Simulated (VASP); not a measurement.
Input of a VASP 6.6.1 run:

Contents of INCAR:

```
SYSTEM = AlAs
PREC = Accurate
ENCUT = 500
EDIFF = 1E-6
ISMEAR = 0
SIGMA = 0.05
LREAL = .False.
LASPH = .True.
NELM = 120
ALGO = Normal
ISIF = 2
LWAVE = .False.
LCHARG = .False.
GGA = PE
NBANDS = 11
GGA_COMPAT = .False.
```

KPOINTS

```
regular mesh
0
Gamma
  8 8 8
  0 0 0
```

Contents of POSCAR:

```
AlAs
1.0
    0.0000000000      2.8304000000      2.7596400000
    2.8304000000      0.0000000000      2.7596400000
    2.8304000000      2.8304000000      0.0000000000
Al As
1 1
Direct
    0.0000000000      0.0000000000      0.0000000000
    0.7500000000      0.7500000000      0.7500000000
```

Potentials or basis: VASP PAW PBE potentials, release 64 (Al, As).

The run is started by

```console
$ cat potpaw_PBE.64/Al/POTCAR potpaw_PBE.64/As/POTCAR > POTCAR
$ mpirun -np 1 vasp_std > vasp.out
```

**Question.** Estimate the pressure.

**Answer.** 4.9 GPa.

**Question.** Estimate the band gap on the k mesh.

**Answer.** 1.23 eV, indirect (least direct gap 2.18 eV).

Stress tensor (GPa, compression positive):
```
4.44 0.00 0.00
0.00 4.44 0.00
0.00 0.00 5.70
```

Caveat: the cell differs from its parent crystal (strain +0.000 along x and y, -0.025 along z). A k mesh can miss the band edges.

Run time: the PBE single point behind this (2 atoms in its input) took 29 s on one MPI rank of Intel Xeon Platinum 8175M (Skylake/Cascade Lake). The host was shared, so the time is rough.
